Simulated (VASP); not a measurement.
SiO2, 6 atoms in the cell. It takes space group I-42d (No. 122, tetragonal). The conventional cell has a = 4.748 Å, b = 4.748 Å, c = 7.488 Å, α = 90.00°, β = 90.00°, γ = 90.00°. Si (site symmetry -4) has 4 O at 1.62 Å within 2.2 Å. Within 2.2 Å of O (site symmetry 2) lie 2 Si at 1.62 Å. 

- Program: VASP 6.6.1
- Task: relaxation of cell and atoms
- Functional: LDA
- Potentials or basis: VASP PAW LDA potentials, release 64 (Si, O)
- Cutoff: 600 eV
- k mesh: 8 × 8 × 8
- Occupations: gaussian, width 0.02 eV
- Spin: no spin polarisation
- Dipole correction: no
- Further INCAR settings: ALGO = Normal; EDIFF = 1e-06; IBRION = 2; EDIFFG = -0.01; NSW = 80; ISIF = 3

Potentials or basis: VASP PAW LDA potentials, release 64 (Si, O).

The run is started by

```console
$ cat potpaw_LDA.64/Si/POTCAR potpaw_LDA.64/O/POTCAR > POTCAR
$ mpirun -np 1 vasp_std > vasp.out
```

Hardware: 1 thread of Intel(R) Xeon(R) Platinum 8259CL CPU @ 2.50GHz (Skylake/Cascade Lake), on a shared host.

Task: How long does it take, and how much memory?

Result: It took 18 min on 1 thread of Intel(R) Xeon(R) Platinum 8259CL CPU @ 2.50GHz (Skylake/Cascade Lake), on a shared host, peak memory 0.26 GiB. Counts: scf iterations 147, k points 59, ion steps 22.
